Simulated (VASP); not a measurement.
## S: relaxation of cell and atoms with r2SCAN

Crystal: S.

```xyz
3
Lattice="3.9670 0.0000 0.0000 -1.9835 3.4355 0.0000 0.0000 0.0000 4.5113" Properties=species:S:1:pos:R:3 pbc="T T T"
S     0.8648    0.0000    1.5036
S    -0.4324    0.7489    3.0074
S     1.5511    2.6866    4.5112
```

- Program: VASP 6.6.1
- Task: relaxation of cell and atoms
- Functional: r2SCAN
- Potentials or basis: VASP PAW PBE potentials, release 64 (S)
- Cutoff: 600 eV
- k mesh: 7 × 7 × 6
- Occupations: fermi-dirac, width 0.1 eV
- Spin: no spin polarisation
- Dipole correction: no
- Further INCAR settings: ALGO = Normal; EDIFF = 1e-06; IBRION = 2; EDIFFG = -0.01; NSW = 80; ISIF = 3

```json
{"Relaxed volume": "27.11 Å³/atom", "Relaxed cell": "a = 4.629 Å, b = 4.629 Å, c = 4.383 Å, α = 90.00°, β = 90.00°, γ = 120.00°", "Space group after relaxing (to 0.1 Å)": "P3_121 (No. 152)", "Energy gained by relaxing": "92.3 meV/atom", "Ionic steps": "25", "Pressure after relaxing": "0.0 GPa", "Largest force after relaxing": "0.004 eV/Å", "Band gap on the k mesh": "2.52 eV (least direct gap 2.71 eV)"}
```

Forces in eV/Å, atoms in the order of the input:
```
S    0.003  0.000  0.000
S   -0.002  0.003 -0.001
S   -0.002 -0.003  0.001
```

Step by step:
```tsv
step	energy change (eV)	largest force (eV/Å)	pressure (GPa)	volume (Å³)
1	0.0000	0.8488	0.74	61.48
2	-0.0821	0.0621	3.37	62.33
3	-0.0882	0.2567	4.40	62.61
4	-0.1383	0.2506	3.14	64.94
5	-0.2138	0.2850	0.61	72.24
6	-0.2205	0.3049	-0.03	75.20
7	-0.2520	0.0464	-0.30	76.21
8	-0.2667	0.2638	-0.61	77.42
9	-0.2693	0.0843	0.93	76.90
10	-0.2711	0.0552	0.32	77.11
11	-0.2722	0.0321	0.30	77.49
12	-0.2743	0.0387	0.27	78.66
13	-0.2733	0.1909	0.25	81.02
14	-0.2748	0.0976	0.26	79.53
15	-0.2755	0.0429	0.06	80.02
16	-0.2758	0.0189	-0.17	80.58
17	-0.2764	0.0193	-0.12	80.76
18	-0.2770	0.0196	0.02	81.22
19	-0.2770	0.0183	0.01	81.20
20	-0.2768	0.0192	-0.05	80.98
21	-0.2770	0.0193	0.01	81.19
22	-0.2770	0.0065	0.05	81.22
23	-0.2770	0.0118	0.08	81.26
24	-0.2770	0.0062	0.06	81.25
25	-0.2770	0.0040	0.04	81.32
```

Final structure:
```xyz
3
Lattice="4.6286 0.0000 0.0000 -2.3143 4.0085 0.0001 0.0000 0.0001 4.3832" Properties=species:S:1:pos:R:3 pbc="T T T"
S     0.8399    0.0000    1.4609
S     4.2087    0.7274    2.9220
S     1.8944    3.2813    4.3831
```

Levels at points of the mesh, in eV from the valence-band top:
```csv
k point,band 5,band 6,band 7,band 8,band 9,band 10,band 11,band 12,band 13
"(0.00, 0.00, 0.00)",-4.72,-3.67,-2.54,-2.54,-0.31,3.81,3.81,3.85,6.67
"(0.00, 0.00, 0.50)",-4.19,-4.19,-1.22,-1.22,-0.78,2.52,2.73,2.73,7.59
```

Run time: 54 min on 1 thread of Intel(R) Xeon(R) 6975P-C (Granite Rapids), on a shared host, peak memory 0.24 GiB.

Caveat: the volume moved by over 15 % at a fixed basis, so the end points are rough; the PAW data sets were made with another functional, which shifts forces and pressure a little. A k mesh can miss the band edges.
